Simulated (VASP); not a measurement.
Input of a VASP 6.6.1 run:

The input INCAR:

```
SYSTEM = ZrS2
ALGO = Normal ; EDIFF = 1E-6
ENCUT = 500 ; GGA = PE
GGA_COMPAT = .False. ; ISIF = 2
ISMEAR = 0 ; LASPH = .True.
LCHARG = .False. ; LREAL = .False.
LWAVE = .False. ; NBANDS = 19
NELM = 120 ; PREC = Accurate
SIGMA = 0.1
```

File KPOINTS:

```
k-points
0
Gamma
  6 6 4
  0 0 0
```

POSCAR

```
ZrS2
1.0
    4.5670641400      0.0000000000      0.0000000000
   -2.2835320700      3.9551935600      0.0000000000
    0.0000000000      0.0000000000      4.2548529200
Zr S
1 2
Direct
    0.0000000000      0.0000000000      0.5000000000
    0.3333333300      0.6666666700      0.5000000000
    0.6666666700      0.3333333300      0.5000000000
```

Potentials or basis: VASP PAW PBE potentials, release 64 (Zr_sv, S).

Launch:

```sh
$ cat potpaw_PBE.64/Zr_sv/POTCAR potpaw_PBE.64/S/POTCAR > POTCAR
$ mpirun -np 1 vasp_std > vasp.out
```

(1) Predict the pressure.

(2) Predict the band gap on the k mesh.

Results:

(1) 1.6 GPa.

(2) zero (band 12 reaches 6.46 eV, above the bottom of band 13 at 3.89 eV).

Caveat: the k points lie up to 0.37 Å⁻¹ apart.

Timing: the PBE single point behind this (3 atoms in its input) took 23 s on one MPI rank of Intel Xeon Platinum 8259CL (Skylake/Cascade Lake). The host was shared with other jobs, which can slow a run.
